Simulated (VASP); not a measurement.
Set up this calculation in VASP 6.6.1, as the native input.

```
Task                    : single point
Functional              : LDA
Potentials or basis     : VASP PAW LDA potentials, release 64 (Nb_sv, Mo_sv, S)
Cutoff                  : 520 eV
k mesh                  : 12 × 12 × 2
Occupations             : gaussian, width 0.1 eV
Spin                    : no spin polarisation
Dipole correction       : no
k mesh for the DOS      : 18 × 18 × 3
Occupations for the DOS : tetrahedron
Further INCAR settings  : ALGO = Fast; EDIFF = 1e-07
```

Crystal: NbMo3S8.

```
Nb Mo S
1.0
     3.22635    0.00000    0.00000
    -1.61317    2.79410    0.00000
     0.00000    0.00000   28.43522
Nb Mo S
1 3 8
Direct
  0.66667 0.33333 0.00000
  0.33333 0.66667 0.75644
  0.33333 0.66667 0.24356
  0.66667 0.33333 0.50000
  0.33333 0.66667 0.94362
  0.33333 0.66667 0.44553
  0.66667 0.33333 0.70197
  0.66667 0.33333 0.18911
  0.33333 0.66667 0.05638
  0.33333 0.66667 0.55447
  0.66667 0.33333 0.81089
  0.66667 0.33333 0.29803
```

These files were run (other wordings do the same):

POSCAR

```
NbMo3S8
1.0
    3.2263457874      0.0000000000      0.0000000000
   -1.6131728937      2.7940974133      0.0000000000
    0.0000000000      0.0000000000     28.4352226664
Nb Mo S
1 3 8
Direct
    0.6666666667      0.3333333333      0.0000000000
    0.3333333333      0.6666666667      0.7564380200
    0.3333333333      0.6666666667      0.2435619800
    0.6666666667      0.3333333333      0.5000000000
    0.3333333333      0.6666666667      0.9436155439
    0.3333333333      0.6666666667      0.4455264897
    0.6666666667      0.3333333333      0.7019660273
    0.6666666667      0.3333333333      0.1891062740
    0.3333333333      0.6666666667      0.0563844561
    0.3333333333      0.6666666667      0.5544735103
    0.6666666667      0.3333333333      0.8108937260
    0.6666666667      0.3333333333      0.2980339727
```

INCAR.step1

```
ALGO = Fast ; EDIFF = 1E-7
ENCUT = 520 ; ISIF = 2
ISMEAR = 0 ; LASPH = T
LCHARG = T ; LMAXMIX = 4
LREAL = F ; LWAVE = F
NBANDS = 64 ; NELM = 80
PREC = Accurate ; SIGMA = 0.1
```

KPOINTS.step1

```
k-points
0
Gamma
  12 12 2
```

INCAR.step2

```
ALGO = Fast ; EDIFF = 1E-7
ENCUT = 520 ; ICHARG = 11
ISIF = 2 ; ISMEAR = -5
LASPH = T ; LCHARG = F
LMAXMIX = 4 ; LORBIT = 11
LREAL = F ; LWAVE = F
NEDOS = 1001 ; NELM = 80
PREC = Accurate ; SIGMA = 0.1
```

KPOINTS.step2

```
k-points
0
Gamma
  18 18 3
```

Potentials or basis: VASP PAW LDA potentials, release 64 (Nb_sv, Mo_sv, S).

Run with:

```bash
$ cat potpaw_LDA.64/Nb_sv/POTCAR potpaw_LDA.64/Mo_sv/POTCAR potpaw_LDA.64/S/POTCAR > POTCAR
$ cp INCAR.step1 INCAR
$ cp KPOINTS.step1 KPOINTS
$ mpirun -np 1 vasp_std > vasp.out
$ cp INCAR.step2 INCAR
$ cp KPOINTS.step2 KPOINTS
$ mpirun -np 1 vasp_std > vasp.out
```

Results of the run:

The valence electrons inside the program's atomic spheres are Nb 10.66; Mo 12.42; S 3.71, 3.68 (each value once).

Caveat: an odd number of electrons without spin polarisation forces a metal; a magnetic or distorted state may lie lower.

It took 110 min on 1 thread of Oxide Virtual Turin-like Processor, with other jobs on the host, peak memory 0.86 GiB.
